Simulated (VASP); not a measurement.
# CdS4: relaxation of cell and atoms with PBE

The system is CdS4.

```
Cd S
1.0
     5.42776    0.00000    0.00000
    -2.71388    4.70058    0.00000
     0.00000    0.00000    4.99802
Cd S
1 4
Direct
  0.00000 0.00000 0.00000
  0.50000 0.00000 0.00000
  0.00000 0.50000 0.00000
  0.50000 0.50000 0.00000
  0.00000 0.00000 0.50000
```

The cell was generated, and may not be a known phase.

```yaml
Program: VASP 6.6.1
Task: relaxation of cell and atoms
Functional: PBE
Potentials_or_basis: VASP PAW PBE potentials, release 64 (Cd, S)
Cutoff: 600 eV
k_mesh: 12 × 12 × 8
Occupations: gaussian, width 0.1 eV
Spin: no spin polarisation
Dipole_correction: no
Further_INCAR_settings: ALGO = Normal; EDIFF = 1e-07; IBRION = 2; EDIFFG = -0.01; NSW = 100; ISIF = 3
```

- Relaxed volume: 25.69 Å³/atom
- Relaxed cell: a = 5.424 Å, b = 5.424 Å, c = 5.040 Å, α = 90.00°, β = 90.00°, γ = 120.00°
- Space group after relaxing (to 0.1 Å): P6/mmm (No. 191)
- Energy gained by relaxing: 0.4 meV/atom
- Ionic steps: 3
- Pressure after relaxing: 0.0 GPa
- Band gap on the k mesh: zero (bands 18 and 19 overlap by 0.67 eV)

Step by step:
```
step  energy change (eV)  largest force (eV/Å)  pressure (GPa)  volume (Å³)
   1              0.0000                0.0000            0.18       127.52
   2             -0.0018                0.0000            0.05       128.06
   3             -0.0020                0.0000           -0.05       128.44
```

Final structure:
```
Cd S
1.0
     5.42434    0.00000    0.00000
    -2.71217    4.69761    0.00000
     0.00000    0.00000    5.04035
Cd S
1 4
Direct
  0.00000 0.00000 0.00000
  0.50000 0.00000 0.00000
  0.00000 0.50000 0.00000
  0.50000 0.50000 0.00000
  0.00000 0.00000 0.50000
```

Levels at points of the mesh, in eV from the Fermi level:
```tsv
k point	band 15	band 16	band 17	band 18	band 19	band 20	band 21	band 22
(0.00, 0.00, 0.00)	-0.31	-0.31	-0.17	-0.17	0.43	1.35	2.93	2.93
(0.50, 0.00, 0.00)	-1.42	-0.97	-0.84	-0.80	-0.25	-0.20	2.73	4.13
(0.00, 0.00, 0.50)	-0.46	-0.46	-0.35	-0.35	1.36	2.88	2.88	4.27
(0.50, 0.00, 0.50)	-1.40	-1.06	-0.95	0.15	0.21	0.41	2.73	5.19
```

It took 31 min on 1 thread of Intel Xeon 8259CL (shared host), peak memory 0.48 GiB.

Caveat: semilocal functionals underestimate gaps, and a narrow one can read as zero.
